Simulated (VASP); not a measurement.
# SiRu (pbe) (Pm-3m) in VASP: single point with PBE

Aim: the single point of SiRu (pbe) with PBE.

Everything below comes from runs of VASP 6.6.1. Logs are shortened: lines on timing, memory, paths and dates and some standing lists are left out, and cuts for length are marked.

### 1 The cell of the first run

Symmetry: Pm-3m, No. 221, cubic system. The conventional cell has a = 2.936 Å, b = 2.936 Å, c = 2.936 Å, α = 90.00°, β = 90.00°, γ = 90.00°. Si (site symmetry m-3m) has 8 Ru at 2.54 Å and 6 Si at 2.94 Å within 3.4 Å. Within 3.4 Å of Ru (site symmetry m-3m) lie 8 Si at 2.54 Å and 6 Ru at 2.94 Å.

### 2 Single point, PBE

Contents of INCAR:

```
SYSTEM = SiRu
PREC     = Accurate       ! precision mode
ENCUT    = 500            ! plane-wave cutoff, eV
EDIFF    = 1E-6           ! SCF threshold, eV
ISMEAR   = 0              ! smearing method
SIGMA    = 0.1            ! smearing width, eV
LREAL    = .FALSE.        ! projectors in reciprocal space
LASPH    = .TRUE.         ! aspherical terms in the spheres
NELM     = 120            ! most SCF steps
ALGO     = Normal         ! electronic algorithm
ISIF     = 2              ! what is computed and relaxed
LWAVE    = .FALSE.        ! write WAVECAR
LCHARG   = .FALSE.        ! write CHGCAR
GGA      = PE             ! functional
NBANDS   = 16             ! bands
GGA_COMPAT= .FALSE.
```

Contents of KPOINTS:

```
Automatic mesh
0
G
  14 14 14
  0 0 0
```

Contents of POSCAR:

```
SiRu
1.0
    2.9358712184      0.0000000000      0.0000000000
    0.0000000000      2.9358712184      0.0000000000
    0.0000000000      0.0000000000      2.9358712184
Si Ru
1 1
Direct
    0.5000000000      0.5000000000      0.5000000000
    0.0000000000      0.0000000000      0.0000000000
```

Potentials or basis: VASP PAW PBE potentials, release 64 (Si, Ru_pv).

The run is started by

```
cat potpaw_PBE.64/Si/POTCAR potpaw_PBE.64/Ru_pv/POTCAR > POTCAR
mpirun -np 1 vasp_std > vasp.out
```

OUTCAR:

```text
SYSTEM = SiRu
   PREC = Accurate
   ENCUT = 500
   EDIFF = 1E-6
   ISMEAR = 0
   LREAL = .FALSE.
   LASPH = .TRUE.
   NELM = 120
   ISIF = 2
   GGA = PE

 ion  position               nearest neighbor table
   1  0.500  0.500  0.500-   2 2.54   2 2.54   2 2.54   2 2.54   2 2.54   2 2.54   2 2.54   2 2.54

   2  0.000  0.000  0.000-   1 2.54   1 2.54   1 2.54   1 2.54   1 2.54   1 2.54   1 2.54   1 2.54

  LATTYP: Found a simple cubic cell.
 ALAT       =     2.9358712184

  Lattice vectors:

 A1 = (   2.9358712184,   0.0000000000,   0.0000000000)
 A2 = (   0.0000000000,   2.9358712184,   0.0000000000)
 A3 = (   0.0000000000,   0.0000000000,   2.9358712184)

Analysis of symmetry for initial positions (statically):
=====================================================================
 Subroutine PRICEL returns:
 Original cell was already a primitive cell.

 Routine SETGRP: Setting up the symmetry group for a
 simple cubic supercell.

 Subroutine GETGRP returns: Found 48 space group operations
 (whereof 48 operations were pure point group operations)
 out of a pool of 48 trial point group operations.

The static configuration has the point symmetry O_h .

Analysis of symmetry for dynamics (positions and initial velocities):
=====================================================================
 Subroutine PRICEL returns:
 Original cell was already a primitive cell.

 Routine SETGRP: Setting up the symmetry group for a
 simple cubic supercell.

 Subroutine GETGRP returns: Found 48 space group operations
 (whereof 48 operations were pure point group operations)
 out of a pool of 48 trial point group operations.

The dynamic configuration has the point symmetry O_h .

 Subroutine INISYM returns: Found 48 space group operations
 (whereof 48 operations are pure point group operations),
 and found     1 'primitive' translations

----------------------------------------------------------------------------------------

                                     Primitive cell

  volume of cell :      25.3053

  direct lattice vectors                    reciprocal lattice vectors
     2.935871218  0.000000000  0.000000000     0.340614395  0.000000000  0.000000000
     0.000000000  2.935871218  0.000000000     0.000000000  0.340614395  0.000000000
     0.000000000  0.000000000  2.935871218     0.000000000  0.000000000  0.340614395

  length of vectors
     2.935871218  2.935871218  2.935871218     0.340614395  0.340614395  0.340614395

  position of ions in fractional coordinates (direct lattice)
     0.500000000  0.500000000  0.500000000
     0.000000000  0.000000000  0.000000000

  ion indices of the primitive-cell ions
   primitive index   ion index
                 1           1
                 2           2

----------------------------------------------------------------------------------------

 KPOINTS: Automatic mesh

Automatic generation of k-mesh.
 Grid dimensions read from file:
 generate k-points for:   14   14   14

 Generating k-lattice:

  Cartesian coordinates                     Fractional coordinates (reciprocal lattice)
     0.024329600  0.000000000  0.000000000     0.071428571  0.000000000  0.000000000
     0.000000000  0.024329600  0.000000000     0.000000000  0.071428571  0.000000000
     0.000000000  0.000000000  0.024329600     0.000000000  0.000000000  0.071428571

  Length of vectors
     0.024329600  0.024329600  0.024329600

  Shift w.r.t. Gamma in fractional coordinates (k-lattice)
     0.000000000  0.000000000  0.000000000

 Subroutine IBZKPT returns following result:
 ===========================================

 Found    120 irreducible k-points:

 Following reciprocal coordinates:
            Coordinates               Weight
  0.000000  0.000000  0.000000      1.000000
  0.071429  0.000000  0.000000      6.000000
  0.142857  0.000000  0.000000      6.000000
  0.214286  0.000000  0.000000      6.000000
  0.285714  0.000000  0.000000      6.000000
  0.357143  0.000000  0.000000      6.000000
[... 16 lines left out ...]
  0.285714  0.214286  0.000000     24.000000
  0.357143  0.214286  0.000000     24.000000
 [... further k-points ...]
   k-points           NKPTS =    120   k-points in BZ     NKDIM =    120   number of bands    NBANDS=     16
   number of dos      NEDOS =    301   number of ions     NIONS =      2
   total plane-waves  NPLWV =  13824
   dimension x,y,z NGX =    24 NGY =   24 NGZ =   24
   dimension x,y,z NGXF=    48 NGYF=   48 NGZF=   48
   ions per type =               1   1
   NGX,Y,Z   is equivalent  to a cutoff of  13.59, 13.59, 13.59 a.u.
   NGXF,Y,Z  is equivalent  to a cutoff of  27.18, 27.18, 27.18 a.u.
 SYSTEM =  SiRu
   PREC   = accura    normal or accurate (medium, high low for compatibility)
   ISTART =      0    job   : 0-new  1-cont  2-samecut
   ICHARG =      2    charge: 1-file 2-atom 10-const
   ISPIN  =      1    spin polarized calculation?
   LNONCOLLINEAR =      F non collinear calculations
   LSORBIT =      F    spin-orbit coupling
   LASPH  =      T    aspherical Exc in radial PAW
   ENCUT  =  500.0 eV  36.75 Ry    6.06 a.u.   5.35  5.35  5.35*2*pi/ulx,y,z
   NELM   =    120;   NELMIN=  2; NELMDL= -5     # of ELM steps
   EDIFF  = 0.1E-05   stopping-criterion for ELM
   LREAL  =      F    real-space projection
   EDIFFG = 0.1E-04   stopping-criterion for IOM
   NSW    =      0    number of steps for IOM
   IBRION =     -1    ionic relax: 0-MD 1-quasi-New 2-CG
   NFREE  =      0    steps in history (QN), initial steepest desc. (CG)
   ISIF   =      2    stress and relaxation
   ISYM   =      2    0-nonsym 1-usesym 2-fastsym
   POTIM  = 0.5000    time-step for ionic-motion
   TEBEG  =    0.0;   TEEND  =   0.0 temperature during run
   PSTRESS=    0.0 pullay stress
   NELECT =      18.0000    total number of electrons
   NUPDOWN=      -1.0000    fix difference up-down
   EMIN   =  10.00;   EMAX   =-10.00  energy-range for DOS
   EFERMI =   0.00;   METHOD = LEGACY
   ISMEAR =     0;   SIGMA  =   0.10  broadening in eV -4-tet -1-fermi 0-gaus
   EFERMI_NEDOS =   21; number of points for ismear=-14 and -15
   IALGO  =     38    algorithm
   IMIX   =      4    mixing-type and parameters
     AMIX     =   0.40;   BMIX     =  1.00
     AMIX_MAG =   1.60;   BMIX_MAG =  1.00
  volume/ion in A,a.u.               =      12.65        85.38
  Fermi-wavevector in a.u.,A,eV,Ry     =   1.461376  2.761600 29.056875  2.135620
  Thomas-Fermi vector in A             =   2.577715
   LORBIT       =      0    0 simple, 1 ext, 2 COOP (PROOUT), +10 PAW based schemes
   GGA     = PE    functional components
   LHFCALC =     F    Hartree Fock is set to
   AEXX    =    0.0000 exact exchange contribution
   IVDW    =     0    specifies the selected vdW correction
   LEPSILON=     F    determine dielectric tensor
   LRPA    =     F    only Hartree local field effects (RPA)
 non-spin polarized calculation
 Gauss-broadening in eV      SIGMA  =   0.10
  energy-cutoff  :      500.00
  volume of cell :       25.31
 maximum number of plane-waves:       660
 NGX is ok and might be reduce to    24
   NGX = 11   NGY = 11   NGZ = 11

 number of electron      18.0000002 magnetization

 Free energy of the ion-electron system (eV)
  ---------------------------------------------------
  ext. energy  EPLUGINS =         0.00000000
  ---------------------------------------------------
  free energy    TOTEN  =       -15.90884840 eV

  energy without entropy =      -15.90731260  energy(sigma->0) =      -15.90808050

 E-fermi :  13.1538     XC(G=0): -13.1402

 val. band max:       13.0952561143   @ k =   0.5000   0.4286   0.4286
 cond. band min:      13.1667996981   @ k =   0.5000   0.4286   0.3571
 fundamental gap:      0.0715435838
 Fermi energy:        13.1537830649

 k-point     1 :       0.0000    0.0000    0.0000
  band No.  band energies     occupation
      1     -29.7304      2.00000
      2     -29.7304      2.00000
      3     -29.7304      2.00000
      4       0.0545      2.00000
      5       8.1168      2.00000
      6       8.1168      2.00000
[... 8 lines left out ...]
     15      24.1168      0.00000
     16      24.3334      0.00000

 k-point     2 :       0.0714    0.0000    0.0000
  band No.  band energies     occupation
      1     -29.7435      2.00000
      2     -29.7292      2.00000
      3     -29.7292      2.00000
      4       0.1526      2.00000
      5       8.1239      2.00000
      6       8.1570      2.00000
[... 8 lines left out ...]
     15      24.1285      0.00000
     16      24.6668      0.00000

 k-point     3 :       0.1429    0.0000    0.0000
  band No.  band energies     occupation
      1     -29.7802      2.00000
      2     -29.7260      2.00000
      3     -29.7260      2.00000
      4       0.4430      2.00000
      5       8.0929      2.00000
      6       8.2729      2.00000
[... 8 lines left out ...]
     15      24.1338      0.00000
     16      25.8355      0.00000

 k-point     4 :       0.2143    0.0000    0.0000
  band No.  band energies     occupation
      1     -29.8328      2.00000
      2     -29.7213      2.00000
      3     -29.7213      2.00000
      4       0.9141      2.00000
      5       7.8776      2.00000
      6       8.4494      2.00000
[... 8 lines left out ...]
     15      24.1353      0.00000
     16      27.6343      0.00000
[... 324 lines left out ...]
 k-point    22 :       0.2143    0.2143    0.0000
  band No.  band energies     occupation
      1     -29.8252      2.00000
      2     -29.8185      2.00000
      3     -29.7123      2.00000
      4       1.6765      2.00000
      5       8.0619      2.00000
      6       8.4216      2.00000
[... 8 lines left out ...]
     15      25.2503      0.00000
     16      25.5471      0.00000

 k-point    23 :       0.2857    0.2143    0.0000
  band No.  band energies     occupation
      1     -29.8789      2.00000
      2     -29.8154      2.00000
      3     -29.7072      2.00000
      4       2.2200      2.00000
      5       7.5847      2.00000
      6       8.6122      2.00000
[... 8 lines left out ...]
     15      24.1378      0.00000
     16      25.8488      0.00000

 k-point    24 :       0.3571    0.2143    0.0000
  band No.  band energies     occupation
      1     -29.9297      2.00000
      2     -29.8098      2.00000
      3     -29.7025      2.00000
      4       2.8475      2.00000
      5       6.8874      2.00000
      6       8.8692      2.00000
[... 8 lines left out ...]
     15      24.1348      0.00000
     16      25.1946      0.00000

 [... further k-points ...]
[... 5 lines left out ...]
  --------------------------------------------------------------------------------------
  -------------------------------------------------------------------------------------
  Total       -0.0002771     -0.0002771     -0.0002771      0.0000000      0.0000000     -0.0000000
  in kB       -0.0175420     -0.0175420     -0.0175420      0.0000000      0.0000000     -0.0000000
  external PRESSURE =      -0.0175420 kB  Pullay stress =       0.0000000 kB

 VOLUME and BASIS-vectors are now :
 -----------------------------------------------------------------------------
  energy-cutoff  :      500.00
  volume of cell :       25.31
      direct lattice vectors                 reciprocal lattice vectors
     2.935871218  0.000000000  0.000000000     0.340614395  0.000000000  0.000000000
     0.000000000  2.935871218  0.000000000     0.000000000  0.340614395  0.000000000
     0.000000000  0.000000000  2.935871218     0.000000000  0.000000000  0.340614395

 POSITION                                       TOTAL-FORCE (eV/Angst)
 -----------------------------------------------------------------------------------
      1.46794      1.46794      1.46794         0.000000      0.000000      0.000000
      0.00000      0.00000      0.00000         0.000000      0.000000      0.000000
 -----------------------------------------------------------------------------------
    total drift:                                0.000000      0.000000      0.000000

  FREE ENERGIE OF THE ION-ELECTRON SYSTEM (eV)
  ---------------------------------------------------
  free  energy   TOTEN  =       -15.9088484035 eV

  energy  without entropy=      -15.9073126010  energy(sigma->0) =      -15.90808050
```

It took 11 s on 1 thread of Intel Xeon 6975P-C (Granite Rapids), shared host; peak memory 0.17 GiB.

What came out:

```yaml
Free_energy: -15.9088 eV
Pressure: 0.0 GPa
Band_gap_on_the_k_mesh: zero (band 9 reaches 13.86 eV, above the bottom of band 10 at 12.94 eV)
```
